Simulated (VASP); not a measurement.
The system is Ir2C.

```xyz
3
Lattice="1.5039 0.8683 4.5421 -1.5039 0.8683 4.5421 0.0000 -1.7365 4.5421" Properties=species:S:1:pos:R:3 pbc="T T T"
Ir    0.0000    0.0000   10.2197
Ir    0.0000    0.0000    3.4066
C     0.0000    0.0000    0.0000
```

| Quantity | Value |
| --- | --- |
| Program | VASP 6.6.1 |
| Task | relaxation of cell and atoms |
| Functional | PBE |
| Potentials or basis | VASP PAW PBE potentials, release 64 (Ir, C) |
| Cutoff | 600 eV |
| k mesh | 6 × 6 × 6 |
| Occupations | gaussian, width 0.1 eV |
| Spin | no spin polarisation |

At the start: pressure 15.5 GPa; volume 11.86 Å³/atom.

Task: How do energy, volume and symmetry change on relaxing?

Result: Over 15 steps the energy falls by 131.5 meV/atom and the volume is 12.40 Å³/atom (+4.5 %); space group R-3m (No. 166, to 0.1 Å) before and after.

Step by step:
| step | energy change (eV) | largest force (eV/Å) | pressure (GPa) | volume (Å³) |
| --- | --- | --- | --- | --- |
| 1 | 0.0000 | 1.2798 | 15.54 | 35.58 |
| 2 | 0.3807 | 1.6200 | -30.45 | 41.80 |
| 3 | -0.1305 | 0.0284 | -4.41 | 37.50 |
| 4 | -0.1307 | 0.0156 | -3.72 | 37.42 |
| 5 | -0.2553 | 0.5835 | -0.79 | 36.99 |
| 6 | -0.1094 | 2.0148 | 17.51 | 35.23 |
| 7 | -0.3329 | 0.9326 | 3.35 | 36.50 |
| 8 | -0.3346 | 1.0346 | 4.61 | 36.36 |
| 9 | -0.3773 | 0.6968 | -0.15 | 37.02 |
| 10 | -0.3781 | 0.6334 | -0.83 | 37.12 |
| 11 | -0.3913 | 0.0767 | 1.79 | 36.93 |
| 12 | -0.3915 | 0.0232 | 2.09 | 36.91 |
| 13 | -0.3936 | 0.0580 | -1.04 | 37.31 |
| 14 | -0.3940 | 0.0388 | -0.22 | 37.20 |
| 15 | -0.3945 | 0.0301 | -0.14 | 37.19 |

Final structure:
```
Ir C
1.0
     1.62312    0.93711    4.07513
    -1.62312    0.93711    4.07513
     0.00000   -1.87422    4.07513
Ir C
2 1
Direct
  0.74948 0.74948 0.74948
  0.25052 0.25052 0.25052
  0.00000 0.00000 0.00000
```

Caveat: the k points lie up to 0.38 Å⁻¹ apart in the final cell, too coarse for converged energies and pressures of a metal.

Time and hardware: the PBE cell relaxation behind this (3 atoms in its input) took 3.3 min of wall time on one MPI rank of Intel Xeon 6975P-C (Granite Rapids). Command: `mpirun -np 1 vasp_std > vasp.out`. The host was shared with other jobs.
